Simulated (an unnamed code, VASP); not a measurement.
# Two plane-wave programs on Te

File INCAR:

```
SYSTEM = Te
PREC = Accurate ; ENCUT = 520
EDIFF = 1E-7 ; ISMEAR = -1
SIGMA = 0.1 ; LREAL = .False.
LASPH = .True. ; NELM = 80
ALGO = Normal ; ISIF = 2
LWAVE = .False. ; LCHARG = .False.
GGA = RE ; NBANDS = 13
```

Contents of KPOINTS:

```
regular mesh
0
Gamma
  10 10 8
  0 0 0
```

POSCAR

```
Te
1.0
    4.1111008439      0.0000000000      0.0000000000
   -2.0555504219      3.5603177684      0.0000000000
    0.0000000000      0.0000000000      4.4091280030
Te
2
Direct
    0.3333333333      0.6666666667      0.2500000000
    0.6666666667      0.3333333333      0.7500000000
```

Input for the unnamed code:

```yaml
crystal:
  lattice:
    - [4.1111008439, 0.0, 0.0]
    - [-2.0555504219, 3.5603177684, 0.0]
    - [0.0, 0.0, 4.409128003]
  atoms:
    - { symbol: Te, position: [0.3333333333, 0.6666666667, 0.25] }
    - { symbol: Te, position: [0.6666666667, 0.3333333333, 0.75] }
hamiltonian:
  xc: revpbe
  pseudopotentials:
    kind: paw
    paw:
      Te: "pseudopotentials/Te.paw"
basis:
  ecutwfc: 420
  fft_grid_basis: typed
kpoints:
  mp_grid: { grid: [10, 10, 8], shift: [0, 0, 0] }
magnetization:
  spin_polarized: false
scf:
  occupations: { method: fermi_dirac, width: 0.1 }
  lower_state_search: "off"
output:
  stress: true
```

Alike in both runs: task single point; functional revPBE; k mesh 10 × 10 × 8; occupations fermi-dirac, width 0.1 eV; no spin polarisation.

```csv
,VASP,unnamed code
version,VASP 6.6.1,unnamed code
potentials or method,"VASP PAW PBE potentials, release 64 (Te)","plane waves (420 eV) with PAW, scalar-relativistic"
plane-wave cutoff (eV),520,420
valence electrons in the cell,12,32
```

```csv
,VASP,unnamed code,unnamed code less VASP
pressure (GPa),-0.2,-0.1,+0.08
"traceless stress, the component that is largest in VASP (GPa)",-0.22,-0.21,+0.014
```

VASP's potentials were made for PBE, not for revPBE. With one functional, cell and mesh, what is left measures potentials, basis and numerics. VASP's potentials hold 12 valence electrons a cell and the unnamed code's 32, so a difference there can come from the potentials and not from the codes.

Neither program's run includes spin-orbit coupling.
